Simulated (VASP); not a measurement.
Set up this calculation in VASP 6.6.1, as the native input.

| Quantity | Value |
| --- | --- |
| Task | single point |
| Functional | PBE |
| Potentials or basis | VASP PAW PBE potentials, release 64 (Pb_d) |
| Cutoff | 500 eV |
| k mesh | 6 × 6 × 6, shifted |
| Occupations | fermi-dirac, width 0.025 eV |
| Spin | no spin polarisation |
| Dipole correction | no |
| Further INCAR settings | ALGO = Normal; EDIFF = 1e-06; NBANDS = 13; ISYM = 0 |

The structure of Pb lies in POSCAR:

```
Pb
1.0
    0.0000000000      2.5402850000      2.5402850000
    2.5402850000      0.0000000000      2.5402850000
    2.5402850000      2.5402850000      0.0000000000
Pb
1
Direct
    0.0000000000      0.0000000000      0.0000000000
```

These files were run (other wordings do the same):

INCAR

```
SYSTEM = Pb
  PREC = Accurate
  ENCUT = 500
  EDIFF = 1E-6
  ISMEAR = -1
  SIGMA = 0.025
  LREAL = .FALSE.
  LASPH = .TRUE.
  NELM = 120
  ALGO = Normal
  ISIF = 2
  LWAVE = .FALSE.
  LCHARG = .TRUE.
  GGA = PE
  LELF = .TRUE.
  LVHAR = .TRUE.
  ISYM = 0
  NBANDS = 13
  GGA_COMPAT = .FALSE.
```

KPOINTS

```
Automatic mesh
0
Gamma
  6 6 6
  0.5 0.5 0.5
```

Potentials or basis: VASP PAW PBE potentials, release 64 (Pb_d).

Command:

```console
$ cat potpaw_PBE.64/Pb_d/POTCAR > POTCAR
$ mpirun -np 1 vasp_std > vasp.out
```

It gave:

```yaml
Pressure: -1.0 GPa
Band_gap_on_the_k_mesh: zero (bands 7 and 8 overlap by 6.12 eV)
```

Caveat: spin-orbit coupling is left out, which moves the levels of the heavy elements.

Run time: 3.6 min on 1 thread of Intel Xeon 8481C, on a shared host, peak memory 0.29 GiB.
